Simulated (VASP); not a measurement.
# BaTe (Fm-3m) in VASP: further runs

The runs below take BaTe through single point, with PBE, LDA.

Program: VASP 6.6.1. These are calculated values, not measurements. Logs are shortened: lines on timing, memory, paths and dates and some standing lists are left out, and cuts for length are marked.

### Step 1. The cell of the first run

It takes space group Fm-3m (No. 225, cubic). The conventional cell has a = 7.067 Å, b = 7.067 Å, c = 7.067 Å, α = 90.00°, β = 90.00°, γ = 90.00°. Ba (site symmetry m-3m) has 6 Te at 3.53 Å within 4.6 Å. Within 4.6 Å of Te (site symmetry m-3m) lie 6 Ba at 3.53 Å.

### Step 2. Single point, PBE

INCAR

```
SYSTEM = BaTe
ALGO     = Normal         ! electronic algorithm
EDIFF    = 1E-6           ! SCF threshold, eV
ENCUT    = 520            ! plane-wave cutoff, eV
GGA      = PE             ! functional
ISIF     = 2              ! what is computed and relaxed
ISMEAR   = -1             ! smearing method
LASPH    = .True.         ! aspherical terms in the spheres
LCHARG   = .False.        ! write CHGCAR
LREAL    = .False.        ! projectors in reciprocal space
LWAVE    = .False.        ! write WAVECAR
NBANDS   = 15             ! bands
NELM     = 100            ! most SCF steps
PREC     = Accurate       ! precision mode
SIGMA    = 0.02           ! smearing width, eV
```

KPOINTS

```
k-points
0
Gamma
  6 6 6
  0 0 0
```

POSCAR

```
BaTe
1.0
    0.0000000000      3.5333946272      3.5333946272
    3.5333946272      0.0000000000      3.5333946272
    3.5333946272      3.5333946272      0.0000000000
Ba Te
1 1
Direct
    0.0000000000      0.0000000000      0.0000000000
    0.5000000000      0.5000000000      0.5000000000
```

Potentials or basis: VASP PAW PBE potentials, release 64 (Ba_sv, Te).

Launch:

```console
$ cat potpaw_PBE.64/Ba_sv/POTCAR potpaw_PBE.64/Te/POTCAR > POTCAR
$ mpirun -np 1 vasp_std > vasp.out
```

OUTCAR:

```text
SYSTEM = BaTe
   EDIFF = 1E-6
   ENCUT = 520
   GGA = PE
   ISIF = 2
   ISMEAR = -1
   LASPH = .True.
   LREAL = .False.
   NELM = 100
   PREC = Accurate

 ion  position               nearest neighbor table
   1  0.000  0.000  0.000-   2 3.53   2 3.53   2 3.53   2 3.53   2 3.53   2 3.53
   2  0.500  0.500  0.500-   1 3.53   1 3.53   1 3.53   1 3.53   1 3.53   1 3.53

  LATTYP: Found a face centered cubic cell.
 ALAT       =     7.0667892544

  Lattice vectors:

 A1 = (   0.0000000000,   3.5333946272,   3.5333946272)
 A2 = (   3.5333946272,   0.0000000000,   3.5333946272)
 A3 = (   3.5333946272,   3.5333946272,   0.0000000000)

Analysis of symmetry for initial positions (statically):
=====================================================================
 Subroutine PRICEL returns:
 Original cell was already a primitive cell.

 Routine SETGRP: Setting up the symmetry group for a
 face centered cubic supercell.

 Subroutine GETGRP returns: Found 48 space group operations
 (whereof 48 operations were pure point group operations)
 out of a pool of 48 trial point group operations.

The static configuration has the point symmetry O_h .

Analysis of symmetry for dynamics (positions and initial velocities):
=====================================================================
 Subroutine PRICEL returns:
 Original cell was already a primitive cell.

 Routine SETGRP: Setting up the symmetry group for a
 face centered cubic supercell.

 Subroutine GETGRP returns: Found 48 space group operations
 (whereof 48 operations were pure point group operations)
 out of a pool of 48 trial point group operations.

The dynamic configuration has the point symmetry O_h .

 Subroutine INISYM returns: Found 48 space group operations
 (whereof 48 operations are pure point group operations),
 and found     1 'primitive' translations

----------------------------------------------------------------------------------------

                                     Primitive cell

  volume of cell :      88.2280

  direct lattice vectors                    reciprocal lattice vectors
     0.000000000  3.533394627  3.533394627    -0.141506979  0.141506979  0.141506979
     3.533394627  0.000000000  3.533394627     0.141506979 -0.141506979  0.141506979
     3.533394627  3.533394627  0.000000000     0.141506979  0.141506979 -0.141506979

  length of vectors
     4.996974603  4.996974603  4.996974603     0.245097278  0.245097278  0.245097278

  position of ions in fractional coordinates (direct lattice)
     0.000000000  0.000000000  0.000000000
     0.500000000  0.500000000  0.500000000

  ion indices of the primitive-cell ions
   primitive index   ion index
                 1           1
                 2           2

----------------------------------------------------------------------------------------

 KPOINTS: k-points

Automatic generation of k-mesh.
 Grid dimensions read from file:
 generate k-points for:    6    6    6

 Generating k-lattice:

  Cartesian coordinates                     Fractional coordinates (reciprocal lattice)
    -0.023584497  0.023584497  0.023584497     0.166666667  0.000000000  0.000000000
     0.023584497 -0.023584497  0.023584497     0.000000000  0.166666667  0.000000000
     0.023584497  0.023584497 -0.023584497     0.000000000  0.000000000  0.166666667

  Length of vectors
     0.040849546  0.040849546  0.040849546

  Shift w.r.t. Gamma in fractional coordinates (k-lattice)
     0.000000000  0.000000000  0.000000000

 Subroutine IBZKPT returns following result:
 ===========================================

 Found     16 irreducible k-points:

 Following reciprocal coordinates:
            Coordinates               Weight
  0.000000  0.000000  0.000000      1.000000
  0.166667  0.000000  0.000000      8.000000
  0.333333  0.000000  0.000000      8.000000
  0.500000  0.000000  0.000000      4.000000
  0.166667  0.166667  0.000000      6.000000
  0.333333  0.166667  0.000000     24.000000
[... 8 lines left out ...]
 -0.333333  0.333333  0.166667     24.000000
 -0.333333  0.500000  0.166667     12.000000
   k-points           NKPTS =     16   k-points in BZ     NKDIM =     16   number of bands    NBANDS=     15
   number of dos      NEDOS =    301   number of ions     NIONS =      2
   total plane-waves  NPLWV =  64000
   dimension x,y,z NGX =    40 NGY =   40 NGZ =   40
   dimension x,y,z NGXF=    80 NGYF=   80 NGZF=   80
   ions per type =               1   1
   NGX,Y,Z   is equivalent  to a cutoff of  13.31, 13.31, 13.31 a.u.
   NGXF,Y,Z  is equivalent  to a cutoff of  26.62, 26.62, 26.62 a.u.
 SYSTEM =  BaTe
   PREC   = accura    normal or accurate (medium, high low for compatibility)
   ISTART =      0    job   : 0-new  1-cont  2-samecut
   ICHARG =      2    charge: 1-file 2-atom 10-const
   ISPIN  =      1    spin polarized calculation?
   LNONCOLLINEAR =      F non collinear calculations
   LSORBIT =      F    spin-orbit coupling
   LASPH  =      T    aspherical Exc in radial PAW
   ENCUT  =  520.0 eV  38.22 Ry    6.18 a.u.   9.29  9.29  9.29*2*pi/ulx,y,z
   NELM   =    100;   NELMIN=  2; NELMDL= -5     # of ELM steps
   EDIFF  = 0.1E-05   stopping-criterion for ELM
   LREAL  =      F    real-space projection
   EDIFFG = 0.1E-04   stopping-criterion for IOM
   NSW    =      0    number of steps for IOM
   IBRION =     -1    ionic relax: 0-MD 1-quasi-New 2-CG
   NFREE  =      0    steps in history (QN), initial steepest desc. (CG)
   ISIF   =      2    stress and relaxation
   ISYM   =      2    0-nonsym 1-usesym 2-fastsym
   POTIM  = 0.5000    time-step for ionic-motion
   TEBEG  =    0.0;   TEEND  =   0.0 temperature during run
   PSTRESS=    0.0 pullay stress
   NELECT =      16.0000    total number of electrons
   NUPDOWN=      -1.0000    fix difference up-down
   EMIN   =  10.00;   EMAX   =-10.00  energy-range for DOS
   EFERMI =   0.00;   METHOD = LEGACY
   ISMEAR =    -1;   SIGMA  =   0.02  broadening in eV -4-tet -1-fermi 0-gaus
   EFERMI_NEDOS =   21; number of points for ismear=-14 and -15
   IALGO  =     38    algorithm
   IMIX   =      4    mixing-type and parameters
     AMIX     =   0.40;   BMIX     =  1.00
     AMIX_MAG =   1.60;   BMIX_MAG =  1.00
  volume/ion in A,a.u.               =      44.11       297.70
  Fermi-wavevector in a.u.,A,eV,Ry     =   0.926643  1.751102 11.682890  0.858668
  Thomas-Fermi vector in A             =   2.052628
   LORBIT       =      0    0 simple, 1 ext, 2 COOP (PROOUT), +10 PAW based schemes
   GGA     = PE    functional components
   LHFCALC =     F    Hartree Fock is set to
   AEXX    =    0.0000 exact exchange contribution
   IVDW    =     0    specifies the selected vdW correction
   LEPSILON=     F    determine dielectric tensor
   LRPA    =     F    only Hartree local field effects (RPA)
 non-spin polarized calculation
  energy-cutoff  :      520.00
  volume of cell :       88.23
 maximum number of plane-waves:      2421
 NGX is ok and might be reduce to    40

 number of electron      16.0000000 magnetization

 Free energy of the ion-electron system (eV)
  ---------------------------------------------------
  ext. energy  EPLUGINS =         0.00000000
  ---------------------------------------------------
  free energy    TOTEN  =        -8.62836556 eV

  energy without entropy =       -8.62836556  energy(sigma->0) =       -8.62836556

 E-fermi :   2.6144     XC(G=0):  -8.1323

 val. band max:        2.1005860447   @ k =   0.0000   0.0000   0.0000
 cond. band min:       3.6798723984   @ k =   0.5000   0.5000   0.0000
 fundamental gap:      1.5792863537
 Fermi energy:         2.6143821119

 k-point     1 :       0.0000    0.0000    0.0000
  band No.  band energies     occupation
      1     -24.9951      2.00000
      2     -10.1396      2.00000
      3     -10.1396      2.00000
      4     -10.1396      2.00000
      5      -7.3785      2.00000
      6       2.1006      2.00000
      7       2.1006      2.00000
      8       2.1006      2.00000
      9       4.9014      0.00000
     10       5.0424      0.00000
     11       5.0424      0.00000
     12       5.0424      0.00000
     13       5.6295      0.00000
     14       5.6295      0.00000
     15       9.0836      0.00000

 k-point     2 :       0.1667    0.0000    0.0000
  band No.  band energies     occupation
      1     -24.9923      2.00000
      2     -10.2424      2.00000
      3     -10.1423      2.00000
      4     -10.1423      2.00000
      5      -7.2077      2.00000
      6       1.3239      2.00000
      7       1.7437      2.00000
      8       1.7437      2.00000
      9       5.0696      0.00000
     10       5.3676      0.00000
     11       5.3676      0.00000
     12       5.9755      0.00000
     13       6.3545      0.00000
     14       6.3545      0.00000
     15       9.8732      0.00000

 k-point     3 :       0.3333    0.0000    0.0000
  band No.  band energies     occupation
      1     -24.9866      2.00000
      2     -10.4229      2.00000
      3     -10.1478      2.00000
      4     -10.1478      2.00000
      5      -6.8809      2.00000
      6       0.3316      2.00000
      7       1.2308      2.00000
      8       1.2308      2.00000
      9       5.4891      0.00000
     10       6.1989      0.00000
     11       6.1989      0.00000
     12       7.3196      0.00000
     13       7.9319      0.00000
     14       7.9319      0.00000
     15      10.0264      0.00000
[... 199 lines left out ...]
 k-point    15 :      -0.3333    0.3333    0.1667
  band No.  band energies     occupation
      1     -24.9811      2.00000
      2     -10.3719      2.00000
      3     -10.2400      2.00000
      4     -10.1964      2.00000
      5      -6.9322      2.00000
      6       0.5721      2.00000
      7       1.1377      2.00000
      8       1.1801      2.00000
      9       5.6709      0.00000
     10       5.7840      0.00000
     11       7.3422      0.00000
     12       7.3426      0.00000
     13       7.5222      0.00000
     14       9.2192      0.00000
     15       9.9949      0.00000

 k-point    16 :      -0.3333    0.5000    0.1667
  band No.  band energies     occupation
      1     -24.9801      2.00000
      2     -10.2966      2.00000
      3     -10.2557      2.00000
      4     -10.2414      2.00000
      5      -7.0474      2.00000
      6       1.0519      2.00000
      7       1.0547      2.00000
      8       1.3632      2.00000
      9       4.6766      0.00000
     10       6.5974      0.00000
     11       6.7193      0.00000
     12       7.2750      0.00000
     13       7.7496      0.00000
     14       8.4410      0.00000
     15      10.0600      0.00000

------------------------ aborting loop because EDIFF is reached ----------------------------------------

  FORCE on cell =-STRESS in cart. coord.  units (eV):
  Direction    XX          YY          ZZ          XY          YZ          ZX
  --------------------------------------------------------------------------------------
  -------------------------------------------------------------------------------------
  Total        0.1517912      0.1517912      0.1517912      0.0000000      0.0000000     -0.0000000
  in kB        2.7564534      2.7564534      2.7564534      0.0000000      0.0000000     -0.0000000
  external PRESSURE =       2.7564534 kB  Pullay stress =       0.0000000 kB

 VOLUME and BASIS-vectors are now :
 -----------------------------------------------------------------------------
  energy-cutoff  :      520.00
  volume of cell :       88.23
      direct lattice vectors                 reciprocal lattice vectors
     0.000000000  3.533394627  3.533394627    -0.141506979  0.141506979  0.141506979
     3.533394627  0.000000000  3.533394627     0.141506979 -0.141506979  0.141506979
     3.533394627  3.533394627  0.000000000     0.141506979  0.141506979 -0.141506979

 POSITION                                       TOTAL-FORCE (eV/Angst)
 -----------------------------------------------------------------------------------
      0.00000      0.00000      0.00000         0.000000      0.000000      0.000000
      3.53339      3.53339      3.53339         0.000000      0.000000      0.000000
 -----------------------------------------------------------------------------------
    total drift:                                0.000000     -0.000000     -0.000000

  FREE ENERGIE OF THE ION-ELECTRON SYSTEM (eV)
  ---------------------------------------------------
  free  energy   TOTEN  =        -8.6283655627 eV

  energy  without entropy=       -8.6283655627  energy(sigma->0) =       -8.62836556
```

Run time: 28 s. Hardware: 1 thread of AMD EPYC 7R13 (Zen 3), shared host; peak memory 0.2 GiB.

What came out:

```
Free energy            : -8.6284 eV
Pressure               : 0.3 GPa
Band gap on the k mesh : 1.58 eV (least direct gap 1.96 eV)
```

Caveat: spin-orbit coupling is left out, which moves the levels of the heavy elements. A k mesh can miss the band edges.

### Step 3. Single point, PBE

INCAR

```
PREC = Accurate
ENCUT = 520
EDIFF = 1E-7
ISMEAR = -1
SIGMA = 0.02
LREAL = False
LASPH = True
NELM = 60
ALGO = Normal
ISIF = 2
LWAVE = False
LCHARG = False
GGA = PE
NBANDS = 15
```

KPOINTS

```
Automatic mesh
0
Gamma
  6 6 6
```

POSCAR is that of step 2.

Potentials or basis: VASP PAW PBE potentials, release 64 (Ba_sv, Te).

Launch:

```console
$ cat potpaw_PBE.64/Ba_sv/POTCAR potpaw_PBE.64/Te/POTCAR > POTCAR
$ mpirun -np 1 vasp_std > vasp.out
```

It took 34 s on 1 thread of AMD EPYC 7R13 (Zen 3), shared host; peak memory 0.2 GiB.

The run converged. Its results:

```
Free energy            : -8.6284 eV
Pressure               : 0.3 GPa
Band gap on the k mesh : 1.58 eV (least direct gap 1.96 eV)
```

Levels at points of the mesh, in eV from the valence-band top:
| k point | band 4 | band 5 | band 6 | band 7 | band 8 | band 9 | band 10 | band 11 | band 12 | band 13 |
| --- | --- | --- | --- | --- | --- | --- | --- | --- | --- | --- |
| (0.00, 0.00, 0.00) | -12.24 | -9.48 | 0.00 | 0.00 | 0.00 | 2.80 | 2.94 | 2.94 | 2.94 | 3.53 |
| (0.50, 0.00, 0.00) | -12.25 | -8.82 | -2.16 | -1.07 | -1.07 | 4.15 | 4.69 | 4.83 | 4.83 | 6.88 |
| (0.50, 0.50, 0.00) | -12.31 | -9.28 | -1.12 | -0.38 | -0.38 | 1.58 | 4.38 | 4.52 | 5.46 | 5.64 |

Caveat: spin-orbit coupling is left out, which moves the levels of the heavy elements. A k mesh can miss the band edges.

### Step 4. Single point, LDA

INCAR

```
  ALGO = Normal
  EDIFF = 1E-6
  ENCUT = 520
  GGA = CA
  ISIF = 2
  ISMEAR = 0
  LASPH = True
  LCHARG = True
  LELF = True
  LREAL = False
  LVHAR = True
  LWAVE = False
  NBANDS = 15
  NELM = 60
  PREC = Accurate
  SIGMA = 0.01
```

KPOINTS

```
k-points
0
Gamma
  6 6 6
```

POSCAR is that of step 3.

Potentials or basis: VASP PAW LDA potentials, release 64 (Ba_sv, Te).

Launch:

```console
$ cat potpaw_LDA.64/Ba_sv/POTCAR potpaw_LDA.64/Te/POTCAR > POTCAR
$ mpirun -np 1 vasp_std > vasp.out
```

It took 31 s on 1 thread of AMD EPYC 7R13 (Zen 3), shared host; peak memory 0.16 GiB.

The run converged. Its results:

```
Free energy            : -9.5659 eV
Pressure               : -2.2 GPa
Band gap on the k mesh : 1.45 eV (least direct gap 1.84 eV)
```

Levels at points of the mesh, in eV from the valence-band top:
```csv
k point,band 5,band 6,band 7,band 8,band 9,band 10,band 11,band 12
"(0.00, 0.00, 0.00)",-9.55,0.00,0.00,0.00,2.58,2.82,2.82,2.82
"(0.50, 0.00, 0.00)",-8.87,-2.21,-1.09,-1.09,4.03,4.56,4.71,4.71
"(0.50, 0.50, 0.00)",-9.35,-1.13,-0.39,-0.39,1.45,4.33,4.33,5.38
```

Caveat: spin-orbit coupling is left out, which moves the levels of the heavy elements.
